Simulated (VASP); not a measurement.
Crystal: Nb2SiO2.

```
CELL_PARAMETERS angstrom
6.59930 0.00000 0.00000
0.00000 6.59930 0.00000
0.00000 0.00000 3.14380
ATOMIC_POSITIONS crystal
Nb 0.67255 0.17255 0.50000
Nb 0.32745 0.82745 0.50000
Nb 0.17255 0.32745 0.50000
Nb 0.82745 0.67255 0.50000
Si 0.00000 0.00000 0.00000
Si 0.50000 0.50000 0.00000
O 0.12845 0.62845 0.00000
O 0.87155 0.37155 0.00000
O 0.62845 0.87155 0.00000
O 0.37155 0.12845 0.00000
```

The cell was generated, and may not be a known phase.

| Property | Result |
| --- | --- |
| Program | VASP 6.6.1 |
| Task | relaxation of cell and atoms |
| Functional | PBE |
| Potentials or basis | VASP PAW PBE potentials, release 64 (Nb_sv, Si, O) |
| Cutoff | 600 eV |
| k mesh | 2 × 2 × 4 |
| Occupations | gaussian, width 0.15 eV |
| Spin | no spin polarisation |

At the start: pressure -22.5 GPa; volume 13.69 Å³/atom.

Question: Where does the relaxation end?

Answer: Over 8 steps the energy falls by 324.7 meV/atom and the volume is 11.69 Å³/atom (-14.6 %); space group P4/mbm (No. 127, to 0.1 Å) before and after.

Step by step:
| step | energy change (eV) | largest force (eV/Å) | pressure (GPa) | volume (Å³) |
| --- | --- | --- | --- | --- |
| 1 | 0.0000 | 0.3169 | -22.48 | 136.91 |
| 2 | -1.4872 | 1.0217 | 39.62 | 101.76 |
| 3 | -2.7189 | 0.8724 | 6.23 | 113.58 |
| 4 | -2.9927 | 0.3469 | 5.63 | 114.43 |
| 5 | -3.1686 | 0.5615 | 5.21 | 114.20 |
| 6 | -3.2048 | 0.1232 | -4.72 | 119.60 |
| 7 | -3.2368 | 0.2956 | -0.91 | 117.36 |
| 8 | -3.2474 | 0.0469 | -0.13 | 116.94 |

Final structure:
```
Nb Si O
1.0
     6.54718    0.00000    0.00000
     0.00000    6.54718    0.00000
     0.00000    0.00000    2.72817
Nb Si O
4 2 4
Direct
  0.67203 0.17203 0.50000
  0.32797 0.82797 0.50000
  0.17203 0.32797 0.50000
  0.82797 0.67203 0.50000
  0.00000 0.00000 0.00000
  0.50000 0.50000 0.00000
  0.12139 0.62139 0.00000
  0.87861 0.37861 0.00000
  0.62139 0.87861 0.00000
  0.37861 0.12139 0.00000
```

Caveat: the k points lie up to 0.58 Å⁻¹ apart in the final cell; the relaxation stopped at a loose force limit of 0.08 eV/Å, so its end isn't a converged minimum.

Run time: the PBE cell relaxation behind this (10 atoms in its input) took 13 min of wall time on one MPI rank of Intel Xeon 6975P-C (Granite Rapids). Launch command: `mpirun -np 1 vasp_std > vasp.out`. The host was shared with other jobs, which can slow a run.
